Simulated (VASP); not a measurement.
# CdSb2O4 (P31m) in VASP: single point with PBE

Aim: the single point of CdSb2O4 with PBE.

Program: VASP 6.6.1. These are calculated values, not measurements. Logs are shortened: lines on timing, memory, paths and dates and some standing lists are left out, and cuts for length are marked.

## Step 1: The cell of the first run

The typed cell holds 7 atoms: a = 5.712 Å, b = 5.712 Å, c = 4.159 Å, α = 90.00°, β = 90.00°, γ = 120.00°.

The cell was generated, and may not be a known phase.

## Step 2: Single point, PBE

Contents of INCAR:

```
PREC = Accurate
ENCUT = 600
EDIFF = 1E-6
ISMEAR = 0
SIGMA = 0.15
LREAL = F
LASPH = T
NELM = 120
ALGO = Normal
ISIF = 2
LWAVE = F
LCHARG = T
GGA = PE
LELF = T
LVHAR = T
NBANDS = 32
GGA_COMPAT = F
```

Contents of KPOINTS:

```
regular mesh
0
Gamma
  3 3 2
```

Contents of POSCAR:

```
CdSb2O4
1.0
    5.7124150693      0.0000000000      0.0000000000
   -2.8562075346      4.9470965670      0.0000000000
    0.0000000000      0.0000000000      4.1588342618
Cd Sb O
1 2 4
Direct
    0.0000000000      0.0000000000      0.6046003449
    0.3333333333      0.6666666667      0.0049116382
    0.6666666667      0.3333333333      0.0049116382
    0.4993988241      0.0000000000      0.7268077066
    0.0000000000      0.4993988241      0.7268077066
    0.5006011759      0.5006011759      0.7268077066
    0.0000000000      0.0000000000      1.1094837890
```

Potentials or basis: VASP PAW PBE potentials, release 64 (Cd, Sb, O).

Run with:

```bash
$ cat potpaw_PBE.64/Cd/POTCAR potpaw_PBE.64/Sb/POTCAR potpaw_PBE.64/O/POTCAR > POTCAR
$ mpirun -np 1 vasp_std > vasp.out
```

OUTCAR:

```text
PREC = Accurate
   ENCUT = 600
   EDIFF = 1E-6
   ISMEAR = 0
   LREAL = F
   LASPH = T
   NELM = 120
   ISIF = 2
   GGA = PE

 ion  position               nearest neighbor table
   1  0.000  0.000  0.605-   7 2.06   7 2.10   3 3.69   2 3.69   2 3.69   3 3.69   3 3.69   2 3.69

   2  0.333  0.667  0.005-   4 2.01   5 2.01   6 2.01   3 3.30   3 3.30   3 3.30   1 3.69   1 3.69
                             1 3.69
   3  0.667  0.333  0.005-   5 2.01   4 2.01   6 2.01   2 3.30   2 3.30   2 3.30   1 3.69   1 3.69
                             1 3.69
   4  0.499  0.000  0.727-   2 2.01   3 2.01
   5  0.000  0.499  0.727-   3 2.01   2 2.01
   6  0.501  0.501  0.727-   3 2.01   2 2.01
   7  0.000  0.000  0.109-   1 2.06   1 2.10

  LATTYP: Found a hexagonal cell.
 ALAT       =     5.7124150693
 C/A-ratio  =     0.7280343272

  Lattice vectors:

 A1 = (   5.7124150693,   0.0000000000,   0.0000000000)
 A2 = (  -2.8562075346,   4.9470965670,   0.0000000000)
 A3 = (   0.0000000000,   0.0000000000,   4.1588342618)

Analysis of symmetry for initial positions (statically):
=====================================================================
 Subroutine PRICEL returns:
 Original cell was already a primitive cell.

 Routine SETGRP: Setting up the symmetry group for a
 hexagonal supercell.

 Subroutine GETGRP returns: Found  6 space group operations
 (whereof  6 operations were pure point group operations)
 out of a pool of 24 trial point group operations.

The static configuration has the point symmetry C_3v.

Analysis of symmetry for dynamics (positions and initial velocities):
=====================================================================
 Subroutine PRICEL returns:
 Original cell was already a primitive cell.

 Routine SETGRP: Setting up the symmetry group for a
 hexagonal supercell.

 Subroutine GETGRP returns: Found  6 space group operations
 (whereof  6 operations were pure point group operations)
 out of a pool of 24 trial point group operations.

The dynamic configuration has the point symmetry C_3v.

 Subroutine INISYM returns: Found  6 space group operations
 (whereof  6 operations are pure point group operations),
 and found     1 'primitive' translations

----------------------------------------------------------------------------------------

                                     Primitive cell

  volume of cell :     117.5281

  direct lattice vectors                    reciprocal lattice vectors
     5.712415069  0.000000000  0.000000000     0.175057307  0.101069383  0.000000000
    -2.856207535  4.947096567  0.000000000     0.000000000  0.202138767  0.000000000
     0.000000000  0.000000000  4.158834262     0.000000000  0.000000000  0.240451996

  length of vectors
     5.712415069  5.712415069  4.158834262     0.202138767  0.202138767  0.240451996

  position of ions in fractional coordinates (direct lattice)
     0.000000000  0.000000000  0.604600345
     0.333333333  0.666666667  0.004911638
     0.666666667  0.333333333  0.004911638
     0.499398824  0.000000000  0.726807707
     1.000000000  0.499398824  0.726807707
     0.500601176  0.500601176  0.726807707
     0.000000000  0.000000000  0.109483789

  ion indices of the primitive-cell ions
   primitive index   ion index
                 1           1
                 2           2
                 3           3
                 4           4
                 5           5
                 6           6
                 7           7

----------------------------------------------------------------------------------------

 KPOINTS: regular mesh

Automatic generation of k-mesh.
 Grid dimensions read from file:
 generate k-points for:    3    3    2

 Generating k-lattice:

  Cartesian coordinates                     Fractional coordinates (reciprocal lattice)
     0.058352436  0.033689794  0.000000000     0.333333333 -0.000000000  0.000000000
     0.000000000  0.067379589  0.000000000     0.000000000  0.333333333  0.000000000
     0.000000000  0.000000000  0.120225998     0.000000000  0.000000000  0.500000000

  Length of vectors
     0.067379589  0.067379589  0.120225998

  Shift w.r.t. Gamma in fractional coordinates (k-lattice)
     0.000000000  0.000000000  0.000000000

 Subroutine IBZKPT returns following result:
 ===========================================

 Found      6 irreducible k-points:

 Following reciprocal coordinates:
            Coordinates               Weight
  0.000000  0.000000  0.000000      1.000000
  0.333333 -0.000000  0.000000      6.000000
  0.333333  0.333333  0.000000      2.000000
  0.000000  0.000000  0.500000      1.000000
  0.333333 -0.000000  0.500000      6.000000
  0.333333  0.333333  0.500000      2.000000
   k-points           NKPTS =      6   k-points in BZ     NKDIM =      6   number of bands    NBANDS=     32
   number of dos      NEDOS =    301   number of ions     NIONS =      7
   total plane-waves  NPLWV =  82944
   dimension x,y,z NGX =    48 NGY =   48 NGZ =   36
   dimension x,y,z NGXF=    96 NGYF=   96 NGZF=   72
   ions per type =               1   2   4
   NGX,Y,Z   is equivalent  to a cutoff of  13.97, 13.97, 14.39 a.u.
   NGXF,Y,Z  is equivalent  to a cutoff of  27.94, 27.94, 28.78 a.u.
 SYSTEM =  unknown system
   PREC   = accura    normal or accurate (medium, high low for compatibility)
   ISTART =      0    job   : 0-new  1-cont  2-samecut
   ICHARG =      2    charge: 1-file 2-atom 10-const
   ISPIN  =      1    spin polarized calculation?
   LNONCOLLINEAR =      F non collinear calculations
   LSORBIT =      F    spin-orbit coupling
   LASPH  =      T    aspherical Exc in radial PAW
   ENCUT  =  600.0 eV  44.10 Ry    6.64 a.u.  11.41 11.41  8.31*2*pi/ulx,y,z
   NELM   =    120;   NELMIN=  2; NELMDL= -5     # of ELM steps
   EDIFF  = 0.1E-05   stopping-criterion for ELM
   LREAL  =      F    real-space projection
   EDIFFG = 0.1E-04   stopping-criterion for IOM
   NSW    =      0    number of steps for IOM
   IBRION =     -1    ionic relax: 0-MD 1-quasi-New 2-CG
   NFREE  =      0    steps in history (QN), initial steepest desc. (CG)
   ISIF   =      2    stress and relaxation
   ISYM   =      2    0-nonsym 1-usesym 2-fastsym
   POTIM  = 0.5000    time-step for ionic-motion
   TEBEG  =    0.0;   TEEND  =   0.0 temperature during run
   PSTRESS=    0.0 pullay stress
   NELECT =      46.0000    total number of electrons
   NUPDOWN=      -1.0000    fix difference up-down
   EMIN   =  10.00;   EMAX   =-10.00  energy-range for DOS
   EFERMI =   0.00;   METHOD = LEGACY
   ISMEAR =     0;   SIGMA  =   0.15  broadening in eV -4-tet -1-fermi 0-gaus
   EFERMI_NEDOS =   21; number of points for ismear=-14 and -15
   IALGO  =     38    algorithm
   IMIX   =      4    mixing-type and parameters
     AMIX     =   0.40;   BMIX     =  1.00
     AMIX_MAG =   1.60;   BMIX_MAG =  1.00
  volume/ion in A,a.u.               =      16.79       113.30
  Fermi-wavevector in a.u.,A,eV,Ry     =   1.197513  2.262971 19.511259  1.434037
  Thomas-Fermi vector in A             =   2.333426
   LORBIT       =      0    0 simple, 1 ext, 2 COOP (PROOUT), +10 PAW based schemes
   GGA     = PE    functional components
   LHFCALC =     F    Hartree Fock is set to
   AEXX    =    0.0000 exact exchange contribution
   IVDW    =     0    specifies the selected vdW correction
   LEPSILON=     F    determine dielectric tensor
   LRPA    =     F    only Hartree local field effects (RPA)
 non-spin polarized calculation
 Gauss-broadening in eV      SIGMA  =   0.15
  energy-cutoff  :      600.00
  volume of cell :      117.53
 maximum number of plane-waves:      3941
 NGX is ok and might be reduce to    48

 number of electron      46.0000001 magnetization

 Free energy of the ion-electron system (eV)
  ---------------------------------------------------
  ext. energy  EPLUGINS =         0.00000000
  ---------------------------------------------------
  free energy    TOTEN  =       -36.44529288 eV

  energy without entropy =      -36.44529288  energy(sigma->0) =      -36.44529288

 E-fermi :   4.3081     XC(G=0):  -9.8998

 val. band max:        3.6371796850   @ k =   0.3333  -0.0000   0.5000
 cond. band min:       5.7768179177   @ k =   0.3333   0.3333   0.0000
 fundamental gap:      2.1396382327
 Fermi energy:         4.3080750990

 k-point     1 :       0.0000    0.0000    0.0000
  band No.  band energies     occupation
      1     -15.6872      2.00000
      2     -14.1289      2.00000
      3     -14.1289      2.00000
      4     -12.3952      2.00000
      5      -6.2623      2.00000
      6      -3.3908      2.00000
[... 24 lines left out ...]
     31      12.3085      0.00000
     32      12.3085      0.00000

 k-point     2 :       0.3333   -0.0000    0.0000
  band No.  band energies     occupation
      1     -15.4110      2.00000
      2     -14.5362      2.00000
      3     -14.1323      2.00000
      4     -12.4027      2.00000
      5      -5.5000      2.00000
      6      -3.7941      2.00000
[... 24 lines left out ...]
     31      11.5239      0.00000
     32      12.1947      0.00000

 k-point     3 :       0.3333    0.3333    0.0000
  band No.  band energies     occupation
      1     -14.9992      2.00000
      2     -14.9992      2.00000
      3     -14.1469      2.00000
      4     -12.4042      2.00000
      5      -4.5568      2.00000
      6      -4.5568      2.00000
[... 24 lines left out ...]
     31      11.8164      0.00000
     32      11.8164      0.00000

 k-point     4 :       0.0000    0.0000    0.5000
  band No.  band energies     occupation
      1     -15.6042      2.00000
      2     -14.0927      2.00000
      3     -14.0927      2.00000
      4     -11.9742      2.00000
      5      -5.9836      2.00000
      6      -4.5672      2.00000
[... 24 lines left out ...]
     31      11.5910      0.00000
     32      12.3133      0.00000

 k-point     5 :       0.3333   -0.0000    0.5000
  band No.  band energies     occupation
      1     -15.3360      2.00000
      2     -14.4846      2.00000
      3     -14.0956      2.00000
      4     -11.9751      2.00000
      5      -5.2925      2.00000
      6      -4.5285      2.00000
[... 24 lines left out ...]
     31      10.8505      0.00000
     32      11.4800      0.00000

 k-point     6 :       0.3333    0.3333    0.5000
  band No.  band energies     occupation
      1     -14.9359      2.00000
      2     -14.9359      2.00000
      3     -14.1056      2.00000
      4     -11.9747      2.00000
      5      -4.6509      2.00000
      6      -4.6509      2.00000
[... 24 lines left out ...]
     31      11.1974      0.00000
     32      11.1974      0.00000

------------------------ aborting loop because EDIFF is reached ----------------------------------------

  FORCE on cell =-STRESS in cart. coord.  units (eV):
  Direction    XX          YY          ZZ          XY          YZ          ZX
  --------------------------------------------------------------------------------------
  -------------------------------------------------------------------------------------
  Total        0.2956317      0.2956317      0.6504324      0.0000000      0.0000000      0.0000000
  in kB        4.0301371      4.0301371      8.8668836      0.0000000      0.0000000      0.0000000
  external PRESSURE =       5.6423860 kB  Pullay stress =       0.0000000 kB

 VOLUME and BASIS-vectors are now :
 -----------------------------------------------------------------------------
  energy-cutoff  :      600.00
  volume of cell :      117.53
      direct lattice vectors                 reciprocal lattice vectors
     5.712415069  0.000000000  0.000000000     0.175057307  0.101069383  0.000000000
    -2.856207535  4.947096567  0.000000000     0.000000000  0.202138767  0.000000000
     0.000000000  0.000000000  4.158834262     0.000000000  0.000000000  0.240451996

 POSITION                                       TOTAL-FORCE (eV/Angst)
 -----------------------------------------------------------------------------------
      0.00000      0.00000      2.51443         0.000000      0.000000      0.017047
     -0.00000      3.29806      0.02043         0.000000      0.000000      0.059123
      2.85621      1.64903      0.02043         0.000000      0.000000      0.059123
      2.85277      0.00000      3.02267         0.000606      0.000000     -0.028044
     -1.42639      2.47057      3.02267        -0.000303      0.000525     -0.028044
      1.42982      2.47652      3.02267        -0.000303     -0.000525     -0.028044
      0.00000      0.00000      0.45532         0.000000     -0.000000     -0.051161
 -----------------------------------------------------------------------------------
    total drift:                               -0.000000     -0.000000      0.003739

  FREE ENERGIE OF THE ION-ELECTRON SYSTEM (eV)
  ---------------------------------------------------
  free  energy   TOTEN  =       -36.4452928819 eV

  energy  without entropy=      -36.4452928818  energy(sigma->0) =      -36.44529288
```

Run time: 46 s. Hardware: 1 thread of Intel Xeon (Emerald Rapids), shared host; peak memory 0.28 GiB.

What came out:

```yaml
Free_energy: -36.4453 eV
Pressure: 0.6 GPa
Largest_force: 0.059 eV/Å
Band_gap_on_the_k_mesh: 2.14 eV (least direct gap 2.76 eV)
```

Forces in eV/Å, atoms in the order of the input:
```
Cd   0.000  0.000  0.017
Sb   0.000  0.000  0.059
Sb   0.000  0.000  0.059
O    0.001  0.000 -0.028
O    0.000  0.001 -0.028
O    0.000 -0.001 -0.028
O    0.000  0.000 -0.051
```

Stress tensor (GPa, compression positive):
```
0.40 0.00 0.00
0.00 0.40 0.00
0.00 0.00 0.89
```

Levels at points of the mesh, in eV from the valence-band top:
```
           k point  band 19  band 20  band 21  band 22  band 23  band 24  band 25  band 26  band 27  band 28
(0.00, 0.00, 0.00)    -2.10    -1.63    -1.42    -0.69    -0.69     2.25     2.34     2.34     4.49     5.64
(0.00, 0.00, 0.50)    -2.39    -1.61    -0.51    -0.51    -0.37     2.77     3.94     3.94     4.68     4.68
```

Caveat: the k points lie up to 0.76 Å⁻¹ apart; spin-orbit coupling is left out, which moves the levels of the heavy elements. A k mesh can miss the band edges.
